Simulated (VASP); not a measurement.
# CoH4 in VASP: notebook

CoH4 is run at these levels: PBE; tasks: single point.

Everything below comes from runs of VASP 6.6.1. Logs are shortened: lines on timing, memory, paths and dates and some standing lists are left out, and cuts for length are marked.

## 1. The cell of the first run

Symmetry: I4/m, No. 87, tetragonal system. Conventional cell: a = 4.312 Å, b = 4.312 Å, c = 2.599 Å, α = 90.00°, β = 90.00°, γ = 90.00°. Co (site symmetry 4/m) has 12 H at 1.72 to 1.86 Å within 2.3 Å. H (site symmetry m) has 2 H at 1.35 Å and 1 Co at 1.72 Å within 1.8 Å.

## 2. Single point, PBE, collinear spin, ferromagnetic start

The input, INCAR:

```
SYSTEM = CoH4
PREC     = Accurate       ! precision mode
ENCUT    = 600            ! plane-wave cutoff, eV
EDIFF    = 1E-6           ! SCF threshold, eV
ISMEAR   = 0              ! smearing method
SIGMA    = 0.15           ! smearing width, eV
LREAL    = .FALSE.        ! projectors in reciprocal space
LASPH    = .TRUE.         ! aspherical terms in the spheres
NELM     = 200            ! most SCF steps
ALGO     = Normal         ! electronic algorithm
ISIF     = 2              ! what is computed and relaxed
LWAVE    = .FALSE.        ! write WAVECAR
LCHARG   = .FALSE.        ! write CHGCAR
ISPIN    = 2              ! spin polarisation
MAGMOM   = 3 0 0 0 0      ! initial moments
LORBIT   = 11             ! projections on sites
LMAXMIX  = 4              ! l up to which the mixer works
GGA      = PE             ! functional
NBANDS   = 18             ! bands
GGA_COMPAT= .FALSE.
```

The input, KPOINTS:

```
Automatic mesh
0
G
  5 5 5
  0 0 0
```

The input, POSCAR:

```
CoH4
1.0
   -2.1559204820      2.1559204820      1.2993998965
    2.1559204820     -2.1559204820      1.2993998965
    2.1559204820      2.1559204820     -1.2993998965
Co H
1 4
Direct
    0.0000000000      0.0000000000      0.0000000000
    0.2804393185      0.2821970643      0.5626363828
    0.2821970643      0.7195606815      1.0017577458
    0.7195606815      0.7178029357      0.4373636172
    0.7178029357      0.2804393185     -0.0017577458
```

Potentials or basis: VASP PAW PBE potentials, release 64 (Co, H).

Command:

```console
$ cat potpaw_PBE.64/Co/POTCAR potpaw_PBE.64/H/POTCAR > POTCAR
$ mpirun -np 1 vasp_std > vasp.out
```

OUTCAR:

```text
SYSTEM = CoH4
   PREC = Accurate
   ENCUT = 600
   EDIFF = 1E-6
   ISMEAR = 0
   LREAL = .FALSE.
   LASPH = .TRUE.
   NELM = 200
   ISIF = 2
   ISPIN = 2
   LORBIT = 11
   GGA = PE

 ion  position               nearest neighbor table
   1  0.000  0.000  0.000-   2 1.72   3 1.72   5 1.72   4 1.72   3 1.86   5 1.86   4 1.86   5 1.86
                             2 1.86   4 1.86   3 1.86   2 1.86
   2  0.280  0.282  0.563-   1 1.72   1 1.86   1 1.86
   3  0.282  0.720  0.002-   1 1.72   1 1.86   1 1.86
   4  0.720  0.718  0.437-   1 1.72   1 1.86   1 1.86
   5  0.718  0.280  0.998-   1 1.72   1 1.86   1 1.86

  LATTYP: Found a body centered tetragonal cell.
 ALAT       =     4.3118409640
 C/A-ratio  =     0.6027123483

  Lattice vectors:

 A1 = (  -2.1559204820,   2.1559204820,   1.2993998965)
 A2 = (   2.1559204820,  -2.1559204820,   1.2993998965)
 A3 = (   2.1559204820,   2.1559204820,  -1.2993998965)

Analysis of symmetry for initial positions (statically):
=====================================================================
 Subroutine PRICEL returns:
 Original cell was already a primitive cell.

 Routine SETGRP: Setting up the symmetry group for a
 body centered tetragonal supercell.

 Subroutine GETGRP returns: Found  8 space group operations
 (whereof  8 operations were pure point group operations)
 out of a pool of 16 trial point group operations.

The static configuration has the point symmetry C_4h.

Analysis of symmetry for dynamics (positions and initial velocities):
=====================================================================
 Subroutine PRICEL returns:
 Original cell was already a primitive cell.

 Routine SETGRP: Setting up the symmetry group for a
 body centered tetragonal supercell.

 Subroutine GETGRP returns: Found  8 space group operations
 (whereof  8 operations were pure point group operations)
 out of a pool of 16 trial point group operations.

The dynamic configuration has the point symmetry C_4h.

Analysis of structural, dynamic, and magnetic symmetry:
=====================================================================
 Subroutine PRICEL returns:
 Original cell was already a primitive cell.

 Routine SETGRP: Setting up the symmetry group for a
 body centered tetragonal supercell.

 Subroutine GETGRP returns: Found  8 space group operations
 (whereof  8 operations were pure point group operations)
 out of a pool of 16 trial point group operations.

The overall configuration has the point symmetry C_4h.

 Subroutine INISYM returns: Found  8 space group operations
 (whereof  8 operations are pure point group operations),
 and found     1 'primitive' translations

----------------------------------------------------------------------------------------

                                     Primitive cell

  volume of cell :      24.1584

  direct lattice vectors                    reciprocal lattice vectors
    -2.155920482  2.155920482  1.299399896     0.000000000  0.231919500  0.384793012
     2.155920482 -2.155920482  1.299399896     0.231919500  0.000000000  0.384793012
     2.155920482  2.155920482 -1.299399896     0.231919500  0.231919500  0.000000000

  length of vectors
     3.314276141  3.314276141  3.314276141     0.449279775  0.449279775  0.327983702

  position of ions in fractional coordinates (direct lattice)
     0.000000000  0.000000000  0.000000000
     0.280439319  0.282197064  0.562636383
     0.282197064  0.719560681  0.001757746
     0.719560681  0.717802936  0.437363617
     0.717802936  0.280439319  0.998242254

  ion indices of the primitive-cell ions
   primitive index   ion index
                 1           1
                 2           2
                 3           3
                 4           4
                 5           5

----------------------------------------------------------------------------------------

 KPOINTS: Automatic mesh

Automatic generation of k-mesh.
 Grid dimensions read from file:
 generate k-points for:    5    5    5

 Generating k-lattice:

  Cartesian coordinates                     Fractional coordinates (reciprocal lattice)
     0.000000000  0.046383900  0.076958602     0.200000000  0.000000000  0.000000000
     0.046383900  0.000000000  0.076958602     0.000000000  0.200000000  0.000000000
     0.046383900  0.046383900  0.000000000     0.000000000  0.000000000  0.200000000

  Length of vectors
     0.089855955  0.089855955  0.065596740

  Shift w.r.t. Gamma in fractional coordinates (k-lattice)
     0.000000000  0.000000000  0.000000000

 Subroutine IBZKPT returns following result:
 ===========================================

 Found     21 irreducible k-points:

 Following reciprocal coordinates:
            Coordinates               Weight
  0.000000  0.000000  0.000000      1.000000
  0.200000  0.000000  0.000000      8.000000
  0.400000  0.000000 -0.000000      8.000000
  0.200000  0.200000 -0.000000      8.000000
  0.400000  0.200000  0.000000      8.000000
 -0.200000 -0.400000  0.000000      8.000000
[... 13 lines left out ...]
 -0.400000  0.400000  0.400000      4.000000
 -0.400000 -0.400000  0.400000      2.000000
   k-points           NKPTS =     21   k-points in BZ     NKDIM =     21   number of bands    NBANDS=     18
   number of dos      NEDOS =    301   number of ions     NIONS =      5
   total plane-waves  NPLWV =  21952
   dimension x,y,z NGX =    28 NGY =   28 NGZ =   28
   dimension x,y,z NGXF=    56 NGYF=   56 NGZF=   56
   ions per type =               1   4
   NGX,Y,Z   is equivalent  to a cutoff of  14.04, 14.04, 14.04 a.u.
   NGXF,Y,Z  is equivalent  to a cutoff of  28.09, 28.09, 28.09 a.u.
 SYSTEM =  CoH4
   PREC   = accura    normal or accurate (medium, high low for compatibility)
   ISTART =      0    job   : 0-new  1-cont  2-samecut
   ICHARG =      2    charge: 1-file 2-atom 10-const
   ISPIN  =      2    spin polarized calculation?
   LNONCOLLINEAR =      F non collinear calculations
   LSORBIT =      F    spin-orbit coupling
   LASPH  =      T    aspherical Exc in radial PAW
   ENCUT  =  600.0 eV  44.10 Ry    6.64 a.u.   6.62  6.62  6.62*2*pi/ulx,y,z
   NELM   =    200;   NELMIN=  2; NELMDL= -5     # of ELM steps
   EDIFF  = 0.1E-05   stopping-criterion for ELM
   LREAL  =      F    real-space projection
   EDIFFG = 0.1E-04   stopping-criterion for IOM
   NSW    =      0    number of steps for IOM
   IBRION =     -1    ionic relax: 0-MD 1-quasi-New 2-CG
   NFREE  =      0    steps in history (QN), initial steepest desc. (CG)
   ISIF   =      2    stress and relaxation
   ISYM   =      2    0-nonsym 1-usesym 2-fastsym
   POTIM  = 0.5000    time-step for ionic-motion
   TEBEG  =    0.0;   TEEND  =   0.0 temperature during run
   PSTRESS=    0.0 pullay stress
   NELECT =      13.0000    total number of electrons
   NUPDOWN=      -1.0000    fix difference up-down
   EMIN   =  10.00;   EMAX   =-10.00  energy-range for DOS
   EFERMI =   0.00;   METHOD = LEGACY
   ISMEAR =     0;   SIGMA  =   0.15  broadening in eV -4-tet -1-fermi 0-gaus
   EFERMI_NEDOS =   21; number of points for ismear=-14 and -15
   IALGO  =     38    algorithm
   IMIX   =      4    mixing-type and parameters
     AMIX     =   0.40;   BMIX     =  1.00
     AMIX_MAG =   1.60;   BMIX_MAG =  1.00
  volume/ion in A,a.u.               =       4.83        32.61
  Fermi-wavevector in a.u.,A,eV,Ry     =   1.331578  2.516317 24.124479  1.773099
  Thomas-Fermi vector in A             =   2.460578
   LORBIT       =     11    0 simple, 1 ext, 2 COOP (PROOUT), +10 PAW based schemes
   GGA     = PE    functional components
   LHFCALC =     F    Hartree Fock is set to
   AEXX    =    0.0000 exact exchange contribution
   IVDW    =     0    specifies the selected vdW correction
   LEPSILON=     F    determine dielectric tensor
   LRPA    =     F    only Hartree local field effects (RPA)
 spin polarized calculation
 Gauss-broadening in eV      SIGMA  =   0.15
  energy-cutoff  :      600.00
  volume of cell :       24.16
 maximum number of plane-waves:       821
   NGX = 13   NGY = 13   NGZ = 13

 number of electron      13.0000004 magnetization       0.0017018

 number of electron      13.0000004 magnetization      -0.0004922

 Free energy of the ion-electron system (eV)
  ---------------------------------------------------
  ext. energy  EPLUGINS =         0.00000000
  ---------------------------------------------------
  free energy    TOTEN  =       -18.65496316 eV

  energy without entropy =      -18.63951621  energy(sigma->0) =      -18.64723968

 E-fermi :   5.8210     XC(G=0): -11.4499

 val. band max:        5.7445644201   @ k =  -0.2000  -0.4000   0.2000
 cond. band min:       5.9466975283   @ k =   0.4000   0.0000  -0.0000
 fundamental gap:      0.2021331082
 Fermi energy:         5.8210101018

 spin component 1

 k-point     1 :       0.0000    0.0000    0.0000
  band No.  band energies     occupation
      1      -7.6930      1.00000
      2      -1.5874      1.00000
      3       3.0173      1.00000
      4       4.6837      1.00000
      5       4.6837      1.00000
      6       4.8960      1.00000
[... 10 lines left out ...]
     17      27.5850      0.00000
     18      27.5850      0.00000

 k-point     2 :       0.2000    0.0000    0.0000
  band No.  band energies     occupation
      1      -6.5209      1.00000
      2      -1.0608      1.00000
      3       2.9828      1.00000
      4       3.6289      1.00000
      5       3.9550      1.00000
      6       4.8075      1.00000
[... 10 lines left out ...]
     17      28.2582      0.00000
     18      31.0092      0.00000
[... 379 lines left out ...]
 k-point    21 :      -0.4000   -0.4000    0.4000
  band No.  band energies     occupation
      1      -2.2264      1.00000
      2      -2.2264      1.00000
      3       0.9704      1.00000
      4       3.0685      1.00000
      5       4.4860      1.00000
      6       5.2328      1.00000
[... 10 lines left out ...]
     17      31.9403      0.00000
     18      32.7681      0.00000
 Fermi energy:         5.8210101018

 spin component 2

 k-point     1 :       0.0000    0.0000    0.0000
  band No.  band energies     occupation
      1      -7.6930      1.00000
      2      -1.5874      1.00000
      3       3.0171      1.00000
      4       4.6833      1.00000
      5       4.6833      1.00000
      6       4.8958      1.00000
[... 10 lines left out ...]
     17      27.5850      0.00000
     18      27.5850      0.00000

 k-point     2 :       0.2000    0.0000    0.0000
  band No.  band energies     occupation
      1      -6.5208      1.00000
      2      -1.0609      1.00000
      3       2.9826      1.00000
      4       3.6286      1.00000
      5       3.9547      1.00000
      6       4.8072      1.00000
[... 10 lines left out ...]
     17      28.2582      0.00000
     18      31.0092      0.00000
[... 379 lines left out ...]
 k-point    21 :      -0.4000   -0.4000    0.4000
  band No.  band energies     occupation
      1      -2.2264      1.00000
      2      -2.2264      1.00000
      3       0.9704      1.00000
      4       3.0684      1.00000
      5       4.4857      1.00000
      6       5.2324      1.00000
[... 10 lines left out ...]
     17      31.9402      0.00000
     18      32.7681      0.00000

------------------------ aborting loop because EDIFF is reached ----------------------------------------

  FORCE on cell =-STRESS in cart. coord.  units (eV):
  Direction    XX          YY          ZZ          XY          YZ          ZX
  --------------------------------------------------------------------------------------
  -------------------------------------------------------------------------------------
  Total        0.0519327      0.0519327     -0.0386519     -0.0000000     -0.0000000      0.0000000
  in kB        3.4441608      3.4441608     -2.5633797     -0.0000022     -0.0000000      0.0000000
  external PRESSURE =       1.4416473 kB  Pullay stress =       0.0000000 kB

 VOLUME and BASIS-vectors are now :
 -----------------------------------------------------------------------------
  energy-cutoff  :      600.00
  volume of cell :       24.16
      direct lattice vectors                 reciprocal lattice vectors
    -2.155920482  2.155920482  1.299399896     0.000000000  0.231919500  0.384793012
     2.155920482 -2.155920482  1.299399896     0.231919500  0.000000000  0.384793012
     2.155920482  2.155920482 -1.299399896     0.231919500  0.231919500  0.000000000

 POSITION                                       TOTAL-FORCE (eV/Angst)
 -----------------------------------------------------------------------------------
      0.00000      0.00000      0.00000         0.000000     -0.000000      0.000000
      1.21679      1.20921      0.00000         0.003330      0.014506      0.000000
      0.94671     -0.93913      1.29940        -0.014506      0.003330     -0.000000
      0.93913      0.94671      1.29940        -0.003330     -0.014506     -0.000000
      1.20921      3.09505      0.00000         0.014506     -0.003330     -0.000000
 -----------------------------------------------------------------------------------
    total drift:                               -0.000000      0.000000     -0.000000

  FREE ENERGIE OF THE ION-ELECTRON SYSTEM (eV)
  ---------------------------------------------------
  free  energy   TOTEN  =       -18.6549631582 eV

  energy  without entropy=      -18.6395162095  energy(sigma->0) =      -18.64723968

 total charge

# of ion       s       p       d       tot
------------------------------------------
    1        0.379   0.522   7.619   8.520
    2        0.487   0.031   0.000   0.518
    3        0.487   0.031   0.000   0.518
    4        0.487   0.031   0.000   0.518
    5        0.487   0.031   0.000   0.518
--------------------------------------------------
tot          2.326   0.648   7.619  10.593

 magnetization (x)

# of ion       s       p       d       tot
------------------------------------------
    1        0.000  -0.000  -0.000  -0.000
    2       -0.000  -0.000   0.000  -0.000
    3       -0.000  -0.000   0.000  -0.000
    4       -0.000  -0.000   0.000  -0.000
    5       -0.000  -0.000   0.000  -0.000
--------------------------------------------------
tot         -0.000  -0.000  -0.000  -0.000
```

Run time: 53 s. Hardware: 1 thread of Intel Xeon 8259CL, shared host; peak memory 0.18 GiB.

What came out:

* Free energy: -18.6550 eV
* Pressure: 0.1 GPa
* Largest force: 0.015 eV/Å
* Net moment: 0.00 μB per cell
* Valence electrons inside the program's atomic spheres: Co 8.52; H 0.52

Forces on the atoms (eV/Å):
```
Co   0.000  0.000  0.000
H    0.003  0.015  0.000
H   -0.015  0.003  0.000
H   -0.003 -0.015  0.000
H    0.015 -0.003  0.000
```

Levels at points of the mesh, in eV from the Fermi level:
Spin up:
| k point | band 5 | band 6 | band 7 | band 8 | band 9 | band 10 |
| --- | --- | --- | --- | --- | --- | --- |
| (0.00, 0.00, 0.00) | -1.14 | -0.93 | 3.52 | 4.46 | 4.46 | 10.34 |
Spin down:
| k point | band 3 | band 4 | band 5 | band 6 | band 7 | band 8 | band 9 | band 10 | band 11 | band 12 |
| --- | --- | --- | --- | --- | --- | --- | --- | --- | --- | --- |
| (0.00, 0.00, 0.00) | -2.80 | -1.14 | -1.14 | -0.93 | 3.52 | 4.46 | 4.46 | 10.34 | 10.34 | 12.23 |

Caveat: the k points lie up to 0.56 Å⁻¹ apart; the starting moments collapsed, and a magnetic state may lie lower.

## 3. Single point, PBE, collinear spin, ferromagnetic start

This run uses another cell than the first one, of 5.98 Å³/atom, 1.237 times its volume.

The input, INCAR:

```
SYSTEM = CoH4
ALGO = Normal
EDIFF = 1E-6
ENCUT = 600
GGA = PE
GGA_COMPAT = .False.
ISIF = 2
ISMEAR = 0
ISPIN = 2
LASPH = .True.
LCHARG = .False.
LMAXMIX = 4
LORBIT = 11
LREAL = .False.
LWAVE = .False.
MAGMOM = 3 0 0 0 0
NBANDS = 18
NELM = 200
PREC = Accurate
SIGMA = 0.15
```

The input, KPOINTS:

```
k-points
0
Gamma
  5 5 5
  0 0 0
```

The input, POSCAR:

```
CoH4
1.0
   -1.5535929538      1.5535929538      3.0951663260
    1.5535929538     -1.5535929538      3.0951663260
    1.5535929538      1.5535929538     -3.0951663260
Co H
1 4
Direct
    0.0000000000      0.0000000000      0.0000000000
    0.5000000000      0.0000000000      0.5000000000
    0.0000000000      0.5000000000      0.5000000000
    0.2537634935      0.2537634935      0.0000000000
    0.7462365065      0.7462365065      0.0000000000
```

Potentials or basis: VASP PAW PBE potentials, release 64 (Co, H).

Command:

```console
$ cat potpaw_PBE.64/Co/POTCAR potpaw_PBE.64/H/POTCAR > POTCAR
$ mpirun -np 1 vasp_std > vasp.out
```

Run time: 80 s. Hardware: 1 thread of Intel Xeon 8259CL, shared host; peak memory 0.19 GiB.

It converged, with:

```
Free energy                                           : -17.1253 eV
Pressure                                              : -0.4 GPa
Largest force                                         : 0.006 eV/Å
Net moment                                            : 0.00 μB per cell
Valence electrons inside the program's atomic spheres : Co 8.52; H 0.58, 0.46
```

Forces in eV/Å, atoms in the order of the input:
```
Co   0.000  0.000  0.000
H    0.000  0.000  0.000
H    0.000  0.000  0.000
H    0.000  0.000  0.006
H    0.000  0.000 -0.006
```

Stress tensor (GPa, compression positive):
```
-0.26  0.00  0.00
 0.00 -0.26  0.00
 0.00  0.00 -0.75
```

Levels at points of the mesh, in eV from the Fermi level:
Spin up:
```csv
k point,band 3,band 4,band 5,band 6,band 7,band 8,band 9,band 10
"(0.00, 0.00, 0.00)",-3.62,-0.57,-0.57,-0.40,2.82,6.39,7.88,9.11
```
Spin down:
```csv
k point,band 2,band 3,band 4,band 5,band 6,band 7,band 8,band 9,band 10,band 11
"(0.00, 0.00, 0.00)",-4.58,-3.62,-0.57,-0.57,-0.40,2.82,6.39,7.88,9.11,12.23
```

Caveat: the k points lie up to 0.57 Å⁻¹ apart; the starting moments collapsed, and a magnetic state may lie lower.
